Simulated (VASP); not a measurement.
# Rh8CO in VASP: single point with LDA

Aim: the single point of Rh8CO with LDA.

Everything below comes from runs of VASP 6.6.1. Logs are shortened: lines on timing, memory, paths and dates and some standing lists are left out, and cuts for length are marked.

**1. The cell of the first run**

The cell holds a slab with vacuum, 10 atoms: a = 5.309 Å, b = 2.654 Å, c = 26.652 Å, α = 90.00°, β = 90.00°, γ = 120.00°.

**2. Single point, LDA**

Contents of INCAR:

```
ALGO = Normal
DIPOL = 0.5 0.5 0.482
EDIFF = 1E-6
ENCUT = 520
GGA_COMPAT = F
IDIPOL = 3
ISIF = 2
ISMEAR = 0
LASPH = T
LCHARG = F
LDIPOL = T
LREAL = F
LWAVE = F
NBANDS = 76
NELM = 120
NELMDL = -8
PREC = Accurate
SIGMA = 0.1
```

Contents of KPOINTS:

```
k-points
0
Gamma
  6 12 1
```

Contents of POSCAR:

```
Rh8CO
1.0
    5.3085184768      0.0000000000      0.0000000000
   -1.3271296192      2.2986559287      0.0000000000
    0.0000000000      0.0000000000     26.6515807791
Rh C O
8 1 1
Direct
    0.3333333333      0.3333333333      0.3189304256
    0.8333333333      0.3333333333      0.3189304256
    0.6666666667      0.6666666667      0.4002461873
    0.1666666667      0.6666666667      0.4002461873
   -0.0015609865     -0.0015609865      0.4801489382
    0.5011622926      0.0011622926      0.4806482510
    0.3275807567      0.3275807567      0.5671429178
    0.8294637608      0.3294637608      0.5601472576
    0.3342095718      0.8342095718      0.6227836588
    0.3410496683      0.8410496683      0.6662857135
```

Potentials or basis: VASP PAW LDA potentials, release 64 (Rh_pv, C, O).

On the command line:

```console
> cat potpaw_LDA.64/Rh_pv/POTCAR potpaw_LDA.64/C/POTCAR potpaw_LDA.64/O/POTCAR > POTCAR
> mpirun -np 1 vasp_std > vasp.out
```

OUTCAR:

```text
EDIFF = 1E-6
   ENCUT = 520
   ISIF = 2
   ISMEAR = 0
   LASPH = T
   LREAL = F
   NELM = 120
   NELMDL = -8
   PREC = Accurate

 ion  position               nearest neighbor table
   1  0.333  0.333  0.319-   4 2.65   4 2.65   3 2.65   2 2.65   2 2.65   2 2.65   2 2.65
   2  0.833  0.333  0.319-   3 2.65   3 2.65   4 2.65   1 2.65   1 2.65   1 2.65   1 2.65
   3  0.667  0.667  0.400-   5 2.62   6 2.63   6 2.63   2 2.65   2 2.65   1 2.65   4 2.65   4 2.65
                             4 2.65   4 2.65
   4  0.167  0.667  0.400-   5 2.63   5 2.63   6 2.64   1 2.65   1 2.65   2 2.65   3 2.65   3 2.65
                             3 2.65   3 2.65
   5  0.998  0.998  0.480-   3 2.62   4 2.63   4 2.63   8 2.63   8 2.63   6 2.64   6 2.64   6 2.67
                             6 2.67   7 2.77
   6  0.501  0.001  0.481-   8 2.60   3 2.63   3 2.63   4 2.64   5 2.64   5 2.64   5 2.67   5 2.67
                             7 2.78   7 2.78
   7  0.328  0.328  0.567-   9 1.99   9 1.99   8 2.65   8 2.65   8 2.67   8 2.67   5 2.77   6 2.78
                             6 2.78
   8  0.829  0.329  0.560-   6 2.60   5 2.63   5 2.63   7 2.65   7 2.65   7 2.67   7 2.67
   9  0.334  0.834  0.623-  10 1.16   7 1.99   7 1.99
  10  0.341  0.841  0.666-   9 1.16

  Warning from LATTYP: Monoclinic adjustment (A1->A3, A2->A1, A3->A2)!
  LATTYP: Found a simple orthorhombic cell.
 ALAT       =     2.6542592384
 B/A-ratio  =     1.7320508076
 C/A-ratio  =    10.0410616994

  Lattice vectors:

 A1 = (   1.3271296192,  -2.2986559287,   0.0000000000)
 A2 = (   3.9813888576,   2.2986559287,   0.0000000000)
 A3 = (   0.0000000000,   0.0000000000,  26.6515807791)

Analysis of symmetry for initial positions (statically):
=====================================================================
 Subroutine PRICEL returns:
 Original cell was already a primitive cell.

 Routine SETGRP: Setting up the symmetry group for a
 simple orthorhombic supercell.

 Subroutine GETGRP returns: Found  2 space group operations
 (whereof  2 operations were pure point group operations)
 out of a pool of  8 trial point group operations.

The static configuration has the point symmetry C_1h.

Analysis of symmetry for dynamics (positions and initial velocities):
=====================================================================
 Subroutine PRICEL returns:
 Original cell was already a primitive cell.

 Routine SETGRP: Setting up the symmetry group for a
 simple orthorhombic supercell.

 Subroutine GETGRP returns: Found  2 space group operations
 (whereof  2 operations were pure point group operations)
 out of a pool of  8 trial point group operations.

The dynamic configuration has the point symmetry C_1h.

 Subroutine INISYM returns: Found  2 space group operations
 (whereof  2 operations are pure point group operations),
 and found     1 'primitive' translations

----------------------------------------------------------------------------------------

                                     Primitive cell

  volume of cell :     325.2148

  direct lattice vectors                    reciprocal lattice vectors
     5.308518477  0.000000000  0.000000000     0.188376475  0.108759209  0.000000000
    -1.327129619  2.298655929  0.000000000     0.000000000  0.435036835  0.000000000
     0.000000000  0.000000000 26.651580779     0.000000000  0.000000000  0.037521227

  length of vectors
     5.308518477  2.654259238 26.651580779     0.217518418  0.435036835  0.037521227

  position of ions in fractional coordinates (direct lattice)
     0.333333333  0.333333333  0.318930426
     0.833333333  0.333333333  0.318930426
     0.666666667  0.666666667  0.400246187
     0.166666667  0.666666667  0.400246187
     0.998439013  0.998439013  0.480148938
     0.501162293  0.001162293  0.480648251
     0.327580757  0.327580757  0.567142918
     0.829463761  0.329463761  0.560147258
     0.334209572  0.834209572  0.622783659
     0.341049668  0.841049668  0.666285714

  ion indices of the primitive-cell ions
   primitive index   ion index
                 1           1
                 2           2
                 3           3
                 4           4
                 5           5
                 6           6
                 7           7
                 8           8
                 9           9
                10          10

----------------------------------------------------------------------------------------

 KPOINTS: k-points

Automatic generation of k-mesh.
 Grid dimensions read from file:
 generate k-points for:    6   12    1

 Generating k-lattice:

  Cartesian coordinates                     Fractional coordinates (reciprocal lattice)
     0.031396079  0.018126535  0.000000000     0.166666667  0.000000000  0.000000000
     0.000000000  0.036253070  0.000000000     0.000000000  0.083333333  0.000000000
     0.000000000  0.000000000  0.037521227     0.000000000  0.000000000  1.000000000

  Length of vectors
     0.036253070  0.036253070  0.037521227

  Shift w.r.t. Gamma in fractional coordinates (k-lattice)
     0.000000000  0.000000000  0.000000000

 Subroutine IBZKPT returns following result:
 ===========================================

 Found     25 irreducible k-points:

 Following reciprocal coordinates:
            Coordinates               Weight
  0.000000  0.000000  0.000000      1.000000
  0.166667  0.000000  0.000000      2.000000
  0.333333  0.000000  0.000000      2.000000
  0.500000  0.000000  0.000000      1.000000
  0.000000  0.083333  0.000000      4.000000
  0.166667  0.083333  0.000000      4.000000
[... 16 lines left out ...]
  0.166667  0.500000  0.000000      2.000000
  0.333333  0.500000  0.000000      2.000000
   k-points           NKPTS =     25   k-points in BZ     NKDIM =     25   number of bands    NBANDS=     76
   number of dos      NEDOS =    301   number of ions     NIONS =     10
   total plane-waves  NPLWV = 160000
   dimension x,y,z NGX =    40 NGY =   20 NGZ =  200
   dimension x,y,z NGXF=    80 NGYF=   40 NGZF=  400
   ions per type =               8   1   1
   NGX,Y,Z   is equivalent  to a cutoff of  12.53, 12.53, 12.48 a.u.
   NGXF,Y,Z  is equivalent  to a cutoff of  25.05, 25.05, 24.95 a.u.
 SYSTEM =  unknown system
   PREC   = accura    normal or accurate (medium, high low for compatibility)
   ISTART =      0    job   : 0-new  1-cont  2-samecut
   ICHARG =      2    charge: 1-file 2-atom 10-const
   ISPIN  =      1    spin polarized calculation?
   LNONCOLLINEAR =      F non collinear calculations
   LSORBIT =      F    spin-orbit coupling
   LASPH  =      T    aspherical Exc in radial PAW
   ENCUT  =  520.0 eV  38.22 Ry    6.18 a.u.   9.87  4.94 49.55*2*pi/ulx,y,z
   NELM   =    120;   NELMIN=  2; NELMDL= -8     # of ELM steps
   EDIFF  = 0.1E-05   stopping-criterion for ELM
   LREAL  =      F    real-space projection
[... 7 lines left out ...]
   TEBEG  =    0.0;   TEEND  =   0.0 temperature during run
   PSTRESS=    0.0 pullay stress
   NELECT =     130.0000    total number of electrons
   NUPDOWN=      -1.0000    fix difference up-down
   EMIN   =  10.00;   EMAX   =-10.00  energy-range for DOS
   EFERMI =   0.00;   METHOD = LEGACY
   ISMEAR =     0;   SIGMA  =   0.10  broadening in eV -4-tet -1-fermi 0-gaus
   EFERMI_NEDOS =   21; number of points for ismear=-14 and -15
   IALGO  =     38    algorithm
   IMIX   =      4    mixing-type and parameters
     AMIX     =   0.40;   BMIX     =  1.00
     AMIX_MAG =   1.60;   BMIX_MAG =  1.00
  volume/ion in A,a.u.               =      32.52       219.47
  Fermi-wavevector in a.u.,A,eV,Ry     =   1.205959  2.278932 19.787456  1.454337
  Thomas-Fermi vector in A             =   2.341640
   LORBIT       =      0    0 simple, 1 ext, 2 COOP (PROOUT), +10 PAW based schemes
   GGA     = CA    functional components
   LHFCALC =     F    Hartree Fock is set to
   AEXX    =    0.0000 exact exchange contribution
   IVDW    =     0    specifies the selected vdW correction
   LEPSILON=     F    determine dielectric tensor
   LRPA    =     F    only Hartree local field effects (RPA)
 non-spin polarized calculation
 Gauss-broadening in eV      SIGMA  =   0.10
  energy-cutoff  :      520.00
  volume of cell :      325.21
 maximum number of plane-waves:      8834
   NGX = 19   NGY =  9   NGZ = 99

 dipolmoment           0.000000      0.000000     -0.081608 electrons x Angstroem

 number of electron     130.0000004 magnetization

 dipolmoment           0.000000      0.000000      0.107476 electrons x Angstroem

 Free energy of the ion-electron system (eV)
  ---------------------------------------------------
  ext. energy  EPLUGINS =         0.00000000
  ---------------------------------------------------
  free energy    TOTEN  =       -83.62509184 eV

  energy without entropy =      -83.56943936  energy(sigma->0) =      -83.59726560

 E-fermi :   0.3255     XC(G=0):  -6.0640

 val. band max:        0.3182089957   @ k =   0.3333   0.0000   0.0000
 cond. band min:       0.3292858119   @ k =   0.5000   0.0000   0.0000
 fundamental gap:      0.0110768162
 Fermi energy:         0.3255356734

 k-point     1 :       0.0000    0.0000    0.0000
  band No.  band energies     occupation
      1     -46.7749      2.00000
      2     -46.7003      2.00000
      3     -46.6644      2.00000
      4     -46.4623      2.00000
      5     -46.3816      2.00000
      6     -46.3494      2.00000
[... 68 lines left out ...]
     75       2.9030      0.00000
     76       4.0080      0.00000
[... 1815 lines left out ...]
     75       4.6060      0.00000
     76       5.5579      0.00000

 [... further k-points ...]

------------------------ aborting loop because EDIFF is reached ----------------------------------------

 vacuum level on the upper side and lower side of the slab       (xc-potential included)         0.638        -0.939

  FORCE on cell =-STRESS in cart. coord.  units (eV):
  Direction    XX          YY          ZZ          XY          YZ          ZX
  --------------------------------------------------------------------------------------
  -------------------------------------------------------------------------------------
  Total       -3.2881558     -3.0534185     -0.1608918     -0.2032885      0.0449980      0.0779387
  in kB      -16.1991674    -15.0427291     -0.7926367     -1.0015050      0.2216835      0.3839668
  external PRESSURE =     -10.6781777 kB  Pullay stress =       0.0000000 kB

 VOLUME and BASIS-vectors are now :
 -----------------------------------------------------------------------------
  energy-cutoff  :      520.00
  volume of cell :      325.21
      direct lattice vectors                 reciprocal lattice vectors
     5.308518477  0.000000000  0.000000000     0.188376475  0.108759209  0.000000000
    -1.327129619  2.298655929  0.000000000     0.000000000  0.435036835  0.000000000
     0.000000000  0.000000000 26.651580779     0.000000000  0.000000000  0.037521227

 POSITION                                       TOTAL-FORCE (eV/Angst)
 -----------------------------------------------------------------------------------
      1.32713      0.76622      8.50000         0.045759      0.026419      0.342431
      3.98139      0.76622      8.50000        -0.047111     -0.027200      0.354216
      2.65426      1.53244     10.66719        -0.075156     -0.043391     -0.647782
      0.00000      1.53244     10.66719         0.072395      0.041797     -0.141552
      3.97517      2.29507     12.79673         0.005813      0.003356      0.026353
      2.65889      0.00267     12.81004        -0.011126     -0.006424      0.012177
      1.30423      0.75300     15.11526        -0.025174     -0.014534     -0.032850
      3.96598      0.75732     14.92881         0.020753      0.011982      0.027785
      0.66705      1.91756     16.59817        -0.008030     -0.004636     -0.840140
      0.69429      1.93328     17.75757         0.021878      0.012631      0.899363
 -----------------------------------------------------------------------------------
    total drift:                               -0.001013     -0.000583      0.000494

  FREE ENERGIE OF THE ION-ELECTRON SYSTEM (eV)
  ---------------------------------------------------
  free  energy   TOTEN  =       -83.6250918369 eV

  energy  without entropy=      -83.5694393602  energy(sigma->0) =      -83.59726560

 vacuum level on the upper side and lower side of the slab         7.299         5.699
```

It took 56 min on 1 thread of Intel Xeon 8259CL, shared host; peak memory 0.63 GiB.

Results:

```
Free energy            : -83.6251 eV
Largest force          : 0.900 eV/Å
Band gap on the k mesh : zero (bands 65 and 66 overlap by 1.60 eV)
```

Forces in eV/Å, atoms in the order of the input:
```
Rh   0.046  0.026  0.342
Rh  -0.047 -0.027  0.354
Rh  -0.075 -0.043 -0.648
Rh   0.072  0.042 -0.142
Rh   0.006  0.003  0.026
Rh  -0.011 -0.006  0.012
Rh  -0.025 -0.015 -0.033
Rh   0.021  0.012  0.028
C   -0.008 -0.005 -0.840
O    0.022  0.013  0.899
```
